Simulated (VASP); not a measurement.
RbTlS: relaxation of cell and atoms with PBE

RbTlS:

```
Rb Tl S
1.0
     4.95271    0.00000    0.00000
    -2.47635    4.28917    0.00000
     0.00000    0.00000    5.05297
Rb Tl S
1 1 1
Direct
  0.00000 0.00000 0.00000
  0.66667 0.33333 0.50000
  0.33333 0.66667 0.50000
```

The cell was generated, and may not be a known phase.

* Program: VASP 6.6.1
* Task: relaxation of cell and atoms
* Functional: PBE
* Potentials or basis: VASP PAW PBE potentials, release 64 (Rb_sv, Tl_d, S)
* Cutoff: 500 eV
* k mesh: 3 × 3 × 3
* Occupations: gaussian, width 0.15 eV
* Spin: no spin polarisation
* Dipole correction: no
* Further INCAR settings: ALGO = Normal; EDIFF = 1e-07; IBRION = 2; EDIFFG = -0.08; NSW = 36; ISIF = 3

The relaxed volume is 36.45 Å³/atom, the relaxed cell is a = 5.122 Å, b = 5.122 Å, c = 4.812 Å, α = 90.00°, β = 90.00°, γ = 120.00° and the space group after relaxing (to 0.1 Å) is P-6m2 (No. 187). The energy gained by relaxing is 21.0 meV/atom. The ionic steps are 6 and the pressure after relaxing is -0.1 GPa. The band gap on the k mesh is 0.64 eV.

Step by step:
| step | energy change (eV) | largest force (eV/Å) | pressure (GPa) | volume (Å³) |
| --- | --- | --- | --- | --- |
| 1 | 0.0000 | 0.0000 | 1.14 | 107.34 |
| 2 | -0.0470 | 0.0000 | 0.11 | 111.31 |
| 3 | -0.0529 | 0.0000 | -0.38 | 113.51 |
| 4 | -0.0529 | 0.0000 | -0.34 | 113.36 |
| 5 | -0.0574 | 0.0000 | -0.27 | 112.19 |
| 6 | -0.0631 | 0.0000 | -0.05 | 109.36 |

Final structure:
```xyz
3
Lattice="5.1225 0.0000 0.0000 -2.5612 4.4362 0.0000 0.0000 0.0000 4.8124" Properties=species:S:1:pos:R:3 pbc="T T T"
Rb    0.0000    0.0000    0.0000
Tl    2.5612    1.4787    2.4062
S     0.0000    2.9575    2.4062
```

Levels at points of the mesh, in eV from the valence-band top:
| k point | band 12 | band 13 | band 14 | band 15 | band 16 | band 17 |
| --- | --- | --- | --- | --- | --- | --- |
| (0.00, 0.00, 0.00) | -1.89 | -1.89 | -1.49 | 2.65 | 2.80 | 2.80 |

Wall time 80 s on 1 thread of Intel Xeon 8481C (shared host), peak memory 0.23 GiB.

Caveat: the k points lie up to 0.47 Å⁻¹ apart in the final cell; spin-orbit coupling is left out, which moves the levels of the heavy elements. A k mesh can miss the band edges.
